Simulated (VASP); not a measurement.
Write the native input for VASP 6.6.1 that does the following.

- Task: single point
- Functional: PBE
- Potentials or basis: VASP PAW PBE potentials, release 64 (Sn_d, C)
- Cutoff: 600 eV
- k mesh: 3 × 3 × 3
- Occupations: gaussian, width 0.2 eV
- Spin: no spin polarisation
- Dipole correction: no
- Further INCAR settings: ALGO = Normal; EDIFF = 1e-06; NBANDS = 38

The structure of Sn4C lies in POSCAR:

```
Sn4C
1.0
   -3.1855957858      3.1855957858      3.1855957858
    3.1855957858     -3.1855957858      3.1855957858
    3.1855957858      3.1855957858     -3.1855957858
Sn C
4 1
Direct
    0.0000000000      0.0000000000      0.5952109657
    0.5952109657      0.0000000000      0.0000000000
    0.0000000000      0.5952109657      0.0000000000
    0.4047890343      0.4047890343      0.4047890343
    0.0000000000      0.0000000000      0.0000000000
```

The cell was generated, and may not be a known phase.

These files were run (other wordings do the same):

INCAR

```
SYSTEM = Sn4C
ALGO = Normal
EDIFF = 1E-6
ENCUT = 600
GGA = PE
GGA_COMPAT = .False.
ISIF = 2
ISMEAR = 0
LASPH = .True.
LCHARG = .True.
LELF = .True.
LREAL = .False.
LVHAR = .True.
LWAVE = .False.
NBANDS = 38
NELM = 120
PREC = Accurate
SIGMA = 0.2
```

KPOINTS

```
k-points
0
Gamma
  3 3 3
  0 0 0
```

Potentials or basis: VASP PAW PBE potentials, release 64 (Sn_d, C).

Command:

```console
$ cat potpaw_PBE.64/Sn_d/POTCAR potpaw_PBE.64/C/POTCAR > POTCAR
$ mpirun -np 1 vasp_std > vasp.out
```

Results of the run:

The pressure is -0.8 GPa and the largest force is 0.038 eV/Å. The band gap on the k mesh is zero (bands 30 and 31 overlap by 0.60 eV).

Caveat: the k points lie up to 0.46 Å⁻¹ apart, too coarse for converged energies and pressures of a metal; semilocal functionals underestimate gaps, and a narrow one can read as zero; spin-orbit coupling is left out, which moves the levels of the heavy elements.

Wall time 65 s on 1 thread of Intel(R) Xeon(R) Processor (Emerald Rapids), on a shared host, peak memory 0.3 GiB.
